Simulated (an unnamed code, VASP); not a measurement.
# Two plane-wave programs on Si4N

INCAR

```
PREC = Accurate
ENCUT = 520
EDIFF = 1E-6
ISMEAR = 0
SIGMA = 0.05
LREAL = F
LASPH = T
NELM = 150
ALGO = Normal
ISIF = 2
LWAVE = F
LCHARG = F
ISPIN = 2
MAGMOM = 0 0 0 0 3
LORBIT = 11
LDIPOL = T
IDIPOL = 3
DIPOL = 0.5 0.5 0.335
GGA = PE
IVDW = 12
NBANDS = 22
```

Contents of KPOINTS:

```
Automatic mesh
0
Gamma
  7 7 1
```

The input POSCAR:

```
Si4N
1.0
    3.8333442755      0.0000000000      0.0000000000
    0.0000000000      3.8333442755      0.0000000000
    0.0000000000      0.0000000000     21.1034818114
Si N
4 1
Direct
    0.0000000000      0.5000000000      0.1895421825
    0.0000000000      0.0000000000      0.2537634269
    0.5000000000      0.0000000000      0.3207061922
    0.5000000000      0.5000000000      0.3839879070
    1.0000000000      0.5000000000      0.5261445439
```

Input for the unnamed code:

```yaml
crystal:
  lattice:
    - [3.8333442755, 0.0, 0.0]
    - [0.0, 3.8333442755, 0.0]
    - [0.0, 0.0, 21.1034818114]
  atoms:
    - { symbol: Si, position: [0.0, 0.5, 0.1895421825] }
    - { symbol: Si, position: [0.0, 0.0, 0.2537634269] }
    - { symbol: Si, position: [0.5, 0.0, 0.3207061922] }
    - { symbol: Si, position: [0.5, 0.5, 0.383987907] }
    - { symbol: "N", position: [1.0, 0.5, 0.5261445439], spin: 3.0 }
basis:
  ecutwfc: 420
kpoints:
  mp_grid: { grid: [7, 7, 1] }
hamiltonian:
  xc: pbe
  pseudopotentials: { kind: paw, paw: { folder: soft_1 } }
  dispersion: d3bj
scf:
  occupations: { method: gaussian, width: 0.05 }
output:
  forces: true
  eigenvalues: true
  populations: true
magnetization:
  spin_polarized: true
efield:
  axis: 3
  dipole_correction: true
  ramp_width: 0.04
```

Alike in both runs: task single point; functional PBE; dispersion D3(BJ); k mesh 7 × 7 × 1; occupations gaussian, width 0.05 eV; collinear spin.

```csv
,VASP,unnamed code
version,VASP 6.6.1,unnamed code
potentials or method,"VASP PAW PBE potentials, release 64 (Si, N)","scalar-relativistic, plane waves, PAW"
plane-wave cutoff (eV),520,420
valence electrons in the cell,21,21
```

|  | VASP | unnamed code | unnamed code less VASP |
| --- | --- | --- | --- |
| gap on the k mesh at the Fermi level (eV) | none | none | - |
| rms of the force components (eV/Å) | 0.075 | 0.076 | +0.0002 |
| net moment per atom (μB) | 0.53 | 0.53 | 0.000 |
| size of the moment on the site where the two differ most (μB) | 1.89 | 2.78 | +0.895 |

Site moments also hang on the region over which each program counts them. Atom by atom the forces differ by 0.002 eV/Å (rms over components). A gap of «none» marks a metal or a gap that the smearing closes.

Time and hardware:

|  | unnamed code | VASP |
| --- | --- | --- |
| wall time | 26 s | not given |
| run on | 1 thread | 1 core |
| processor | Arm Neoverse V2 | Intel Xeon 8259CL |
| launch command | `dft run input.yaml --threads 1 --pin off --max-ram 3072MiB --backend cpu --events-out ev --progress --plain --runs-dir out` | `mpirun -np 1 vasp_std > vasp.out` |

Each time is that of a single run on a host shared with other jobs, which can slow it. A run may also have computed things that aren't shown. The unnamed code was a development build. These times show the scale of the cost.
